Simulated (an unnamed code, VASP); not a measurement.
One calculation of KI, two programs

```
K I
1.0
     4.41993    0.00000    0.00000
     0.00000    4.41993    0.00000
     0.00000    0.00000    4.41993
K I
1 1
Cartesian
  0.0000 0.0000 0.0000
  2.2100 2.2100 2.2100
```

Change from the starting cell: strain +0.030 along x and y, +0.030 along z, atoms carried along.

Alike in both runs: task single point; functional PBE; k mesh 6 × 6 × 6; occupations gaussian, width 0.05 eV; no spin polarisation.

|  | VASP | unnamed code |
| --- | --- | --- |
| version | VASP 6.6.1 | unnamed code |
| potentials or method | VASP PAW PBE potentials, release 64 (K_sv, I) | scalar-relativistic, plane waves, PAW |
| plane-wave cutoff (eV) | 520 | 420 |
| valence electrons in the cell | 16 | 26 |

```csv
,VASP,unnamed code,unnamed code less VASP
gap on the k mesh at the Fermi level (eV),3.12,3.13,+0.003
least direct gap on the mesh (eV),3.44,3.44,+0.002
pressure (GPa),-0.6,-0.6,-0.03
```

VASP's potentials hold 16 valence electrons a cell and the unnamed code's 26, so a difference there can come from the potentials and not from the codes.

Spin-orbit coupling is off throughout.

Time and hardware:

- unnamed code: 2.1 s of wall time on 1 thread (processor not recorded), started by `dft run input.yaml --threads 1 --pin off --max-ram 1228MiB --backend cpu --events-out ev --progress --plain --runs-dir out`.

Each run was timed once on a shared host, so it is rough. A time includes anything else that the run computed. The unnamed code was a development build.
